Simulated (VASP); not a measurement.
# H (Pm-3m) in VASP: further runs

H is run at these levels: PBE; tasks: electric field gradients.

Program: VASP 6.6.1. These are calculated values, not measurements. Logs are shortened: lines on timing, memory, paths and dates and some standing lists are left out, and cuts for length are marked.

## Step 1: The cell of the first run

It takes space group Pm-3m (No. 221, cubic). The conventional cell has a = 1.447 Å, b = 1.447 Å, c = 1.447 Å, α = 90.00°, β = 90.00°, γ = 90.00°. H (site symmetry m-3m) has 6 H at 1.45 Å within 1.9 Å.

## Step 2: Electric field gradients, PBE (volume scaled by 0.98)

Contents of INCAR:

```
SYSTEM = H
PREC     = Accurate       ! precision mode
ENCUT    = 520            ! plane-wave cutoff, eV
EDIFF    = 1E-8           ! SCF threshold, eV
ISMEAR   = -1             ! smearing method
SIGMA    = 0.08           ! smearing width, eV
LREAL    = .False.        ! projectors in reciprocal space
LASPH    = .True.         ! aspherical terms in the spheres
NELM     = 60             ! most SCF steps
ALGO     = Normal         ! electronic algorithm
ISIF     = 2              ! what is computed and relaxed
LWAVE    = .False.        ! write WAVECAR
LCHARG   = .False.        ! write CHGCAR
GGA      = PE             ! functional
LEFG     = .True.       
NBANDS   = 6              ! bands
```

Contents of KPOINTS:

```
regular mesh
0
Gamma
  16 16 16
  0 0 0
```

Contents of POSCAR:

```
H
1.0
    1.4470888879      0.0000000000      0.0000000000
    0.0000000000      1.4470888879      0.0000000000
    0.0000000000      0.0000000000      1.4470888879
H
1
Direct
    0.0000000000      0.0000000000      0.0000000000
```

Potentials or basis: VASP PAW PBE potentials, release 64 (H).

Command:

```console
> cat potpaw_PBE.64/H/POTCAR > POTCAR
> mpirun -np 1 vasp_std > vasp.out
```

OUTCAR:

```text
SYSTEM = H
   PREC = Accurate
   ENCUT = 520
   EDIFF = 1E-8
   ISMEAR = -1
   LREAL = .False.
   LASPH = .True.
   NELM = 60
   ISIF = 2
   GGA = PE

 ion  position               nearest neighbor table
   1  0.000  0.000  0.000-

  LATTYP: Found a simple cubic cell.
 ALAT       =     1.4470888879

  Lattice vectors:

 A1 = (   1.4470888879,   0.0000000000,   0.0000000000)
 A2 = (   0.0000000000,   1.4470888879,   0.0000000000)
 A3 = (   0.0000000000,   0.0000000000,   1.4470888879)

Analysis of symmetry for initial positions (statically):
=====================================================================
 Subroutine PRICEL returns:
 Original cell was already a primitive cell.

 Routine SETGRP: Setting up the symmetry group for a
 simple cubic supercell.

 Subroutine GETGRP returns: Found 48 space group operations
 (whereof 48 operations were pure point group operations)
 out of a pool of 48 trial point group operations.

The static configuration has the point symmetry O_h .

Analysis of symmetry for dynamics (positions and initial velocities):
=====================================================================
 Subroutine PRICEL returns:
 Original cell was already a primitive cell.

 Routine SETGRP: Setting up the symmetry group for a
 simple cubic supercell.

 Subroutine GETGRP returns: Found 48 space group operations
 (whereof 48 operations were pure point group operations)
 out of a pool of 48 trial point group operations.

The dynamic configuration has the point symmetry O_h .

 Subroutine INISYM returns: Found 48 space group operations
 (whereof 48 operations are pure point group operations),
 and found     1 'primitive' translations

----------------------------------------------------------------------------------------

                                     Primitive cell

  volume of cell :       3.0303

  direct lattice vectors                    reciprocal lattice vectors
     1.447088888  0.000000000  0.000000000     0.691042553  0.000000000  0.000000000
     0.000000000  1.447088888  0.000000000     0.000000000  0.691042553  0.000000000
     0.000000000  0.000000000  1.447088888     0.000000000  0.000000000  0.691042553

[... 107 lines left out ...]
   LHFCALC =     F    Hartree Fock is set to
   AEXX    =    0.0000 exact exchange contribution
   IVDW    =     0    specifies the selected vdW correction
   LEPSILON=     F    determine dielectric tensor
   LRPA    =     F    only Hartree local field effects (RPA)
 non-spin polarized calculation
  energy-cutoff  :      520.00
  volume of cell :        3.03
 maximum number of plane-waves:        88
 NGX is ok and might be reduce to    12
   NGX =  5   NGY =  5   NGZ =  5

 number of electron       1.0000000 magnetization

 Free energy of the ion-electron system (eV)
  ---------------------------------------------------
  ext. energy  EPLUGINS =         0.00000000
  ---------------------------------------------------
  free energy    TOTEN  =        -2.29352744 eV

  energy without entropy =       -2.29115368  energy(sigma->0) =       -2.29234056

 E-fermi :   2.2225     XC(G=0): -10.9523

 val. band max:        2.0819379736   @ k =   0.4375   0.1875   0.1250
 cond. band min:       2.3189648787   @ k =   0.5000   0.1250   0.1250
 fundamental gap:      0.2370269051
 Fermi energy:         2.2224664121

 k-point     1 :       0.0000    0.0000    0.0000
  band No.  band energies     occupation
      1     -13.5294      2.00000
      2      48.9337      0.00000
      3      60.4898      0.00000
      4      60.4898      0.00000
      5      60.4898      0.00000
      6      62.4790      0.00000
[... 199 lines left out ...]
 k-point    24 :       0.5000    0.1250    0.0000
  band No.  band energies     occupation
      1       1.2832      1.99998
      2      10.3153      0.00000
      3      55.6199      0.00000
      4      64.3026      0.00000
      5      73.4434      0.00000
      6      77.0644      0.00000

 [... further k-points ...]
[... 5 lines left out ...]
  --------------------------------------------------------------------------------------
  -------------------------------------------------------------------------------------
  Total        0.0312839      0.0312839      0.0312839      0.0000000      0.0000000     -0.0000000
  in kB       16.5403752     16.5403752     16.5403752      0.0000000      0.0000000     -0.0000000
  external PRESSURE =      16.5403752 kB  Pullay stress =       0.0000000 kB

 VOLUME and BASIS-vectors are now :
 -----------------------------------------------------------------------------
  energy-cutoff  :      520.00
  volume of cell :        3.03
      direct lattice vectors                 reciprocal lattice vectors
     1.447088888  0.000000000  0.000000000     0.691042553  0.000000000  0.000000000
     0.000000000  1.447088888  0.000000000     0.000000000  0.691042553  0.000000000
     0.000000000  0.000000000  1.447088888     0.000000000  0.000000000  0.691042553

 POSITION                                       TOTAL-FORCE (eV/Angst)
 -----------------------------------------------------------------------------------
      0.00000      0.00000      0.00000         0.000000      0.000000      0.000000
 -----------------------------------------------------------------------------------
    total drift:                                0.000000     -0.000000     -0.000000

  FREE ENERGIE OF THE ION-ELECTRON SYSTEM (eV)
  ---------------------------------------------------
  free  energy   TOTEN  =        -2.2935274449 eV

  energy  without entropy=       -2.2911536839  energy(sigma->0) =       -2.29234056

 Electric field gradients (V/A^2)
---------------------------------------------------------------------
 ion       V_xx      V_yy      V_zz      V_xy      V_xz      V_yz
---------------------------------------------------------------------
   1       0.000    -0.000    -0.000    -0.000     0.000     0.000
---------------------------------------------------------------------

 Electric field gradients after diagonalization (V/A^2)
 (convention: |V_zz| > |V_xx| > |V_yy|)
----------------------------------------------------------------------
 ion       V_xx      V_yy      V_zz     asymmetry (V_yy - V_xx)/ V_zz
----------------------------------------------------------------------
   1      -0.000    -0.000     0.000       0.174
----------------------------------------------------------------------

           NMR quadrupolar parameters

 Cq : quadrupolar parameter    Cq=e*Q*V_zz/h
 eta: asymmetry parameters     (V_yy - V_xx)/ V_zz
 Q  : nuclear electric quadrupole moment in mb (millibarn)
----------------------------------------------------------------------
 ion       Cq(MHz)       eta       Q (mb)
----------------------------------------------------------------------
   1       0.000       0.174       1.000
----------------------------------------------------------------------
```

stdout:

```text
POSCAR found type information on POSCAR H
 POSCAR found :  1 types and       1 ions
 scaLAPACK will be used
 LDA part: xc-table for (Slater+PW92), standard interpolation
 POSCAR, INCAR and KPOINTS ok, starting setup
 FFT: planning ... GRIDC
 FFT: planning ... GRID_SOFT
 FFT: planning ... GRID
 WAVECAR not read
 entering main loop
ion   1
```

It took 1.5 s on 1 thread of Intel Xeon 6975P-C, shared host; peak memory 0.1 GiB.

Results:

| Property | Result |
| --- | --- |
| Free energy | -2.2935 eV |
| Pressure | 1.7 GPa |

Caveat: without QUAD_EFG the Cq values of the log hold for a quadrupole moment of 1 mb, not for the nuclei.

## Step 3: Electric field gradients, PBE (volume scaled by 1.06)

Contents of INCAR:

```
SYSTEM = H
PREC = Accurate
ENCUT = 520
EDIFF = 1E-8
ISMEAR = -1
SIGMA = 0.08
LREAL = .FALSE.
LASPH = .TRUE.
NELM = 100
ALGO = Normal
ISIF = 2
LWAVE = .FALSE.
LCHARG = .FALSE.
GGA = PE
LEFG = .TRUE.
NBANDS = 6
```

Contents of KPOINTS:

```
regular mesh
0
G
  16 16 16
  0 0 0
```

Contents of POSCAR:

```
H
1.0
    1.4854400822      0.0000000000      0.0000000000
    0.0000000000      1.4854400822      0.0000000000
    0.0000000000      0.0000000000      1.4854400822
H
1
Direct
    0.0000000000      0.0000000000      0.0000000000
```

Potentials or basis: VASP PAW PBE potentials, release 64 (H).

Command:

```console
> cat potpaw_PBE.64/H/POTCAR > POTCAR
> mpirun -np 1 vasp_std > vasp.out
```

OUTCAR:

```text
SYSTEM = H
   PREC = Accurate
   ENCUT = 520
   EDIFF = 1E-8
   ISMEAR = -1
   LREAL = .FALSE.
   LASPH = .TRUE.
   NELM = 100
   ISIF = 2
   GGA = PE

 ion  position               nearest neighbor table
   1  0.000  0.000  0.000-

  LATTYP: Found a simple cubic cell.
 ALAT       =     1.4854400822

  Lattice vectors:

 A1 = (   1.4854400822,   0.0000000000,   0.0000000000)
 A2 = (   0.0000000000,   1.4854400822,   0.0000000000)
 A3 = (   0.0000000000,   0.0000000000,   1.4854400822)

Analysis of symmetry for initial positions (statically):
=====================================================================
 Subroutine PRICEL returns:
 Original cell was already a primitive cell.

 Routine SETGRP: Setting up the symmetry group for a
 simple cubic supercell.

[... 396 lines left out ...]
  in kB      -58.2816231    -58.2816231    -58.2816231      0.0000000     -0.0000000      0.0000000
  external PRESSURE =     -58.2816231 kB  Pullay stress =       0.0000000 kB

 VOLUME and BASIS-vectors are now :
 -----------------------------------------------------------------------------
  energy-cutoff  :      520.00
  volume of cell :        3.28
      direct lattice vectors                 reciprocal lattice vectors
     1.485440082  0.000000000  0.000000000     0.673201169  0.000000000  0.000000000
     0.000000000  1.485440082  0.000000000     0.000000000  0.673201169  0.000000000
     0.000000000  0.000000000  1.485440082     0.000000000  0.000000000  0.673201169

 POSITION                                       TOTAL-FORCE (eV/Angst)
 -----------------------------------------------------------------------------------
      0.00000      0.00000      0.00000         0.000000      0.000000      0.000000
 -----------------------------------------------------------------------------------
    total drift:                               -0.000000     -0.000000     -0.000000

  FREE ENERGIE OF THE ION-ELECTRON SYSTEM (eV)
  ---------------------------------------------------
  free  energy   TOTEN  =        -2.2906836993 eV

  energy  without entropy=       -2.2881800218  energy(sigma->0) =       -2.28943186

 Electric field gradients (V/A^2)
---------------------------------------------------------------------
 ion       V_xx      V_yy      V_zz      V_xy      V_xz      V_yz
---------------------------------------------------------------------
   1      -0.000     0.000    -0.000    -0.000    -0.000    -0.000
---------------------------------------------------------------------

 Electric field gradients after diagonalization (V/A^2)
 (convention: |V_zz| > |V_xx| > |V_yy|)
----------------------------------------------------------------------
 ion       V_xx      V_yy      V_zz     asymmetry (V_yy - V_xx)/ V_zz
----------------------------------------------------------------------
   1      -0.000     0.000    -0.000      -0.256
----------------------------------------------------------------------

           NMR quadrupolar parameters

 Cq : quadrupolar parameter    Cq=e*Q*V_zz/h
 eta: asymmetry parameters     (V_yy - V_xx)/ V_zz
 Q  : nuclear electric quadrupole moment in mb (millibarn)
----------------------------------------------------------------------
 ion       Cq(MHz)       eta       Q (mb)
----------------------------------------------------------------------
   1      -0.000      -0.256       1.000
----------------------------------------------------------------------
```

stdout:

```text
POSCAR found type information on POSCAR H
 POSCAR found :  1 types and       1 ions
 scaLAPACK will be used
 LDA part: xc-table for (Slater+PW92), standard interpolation
 POSCAR, INCAR and KPOINTS ok, starting setup
 FFT: planning ... GRIDC
 FFT: planning ... GRID_SOFT
 FFT: planning ... GRID
 WAVECAR not read
 entering main loop
ion   1
```

Wall time 1.5 s (1 thread of Intel Xeon 6975P-C, shared host); peak memory 0.1 GiB.

Results:

| Quantity | Value |
| --- | --- |
| Free energy | -2.2907 eV |
| Pressure | -5.8 GPa |

Caveat: without QUAD_EFG the Cq values of the log hold for a quadrupole moment of 1 mb, not for the nuclei.
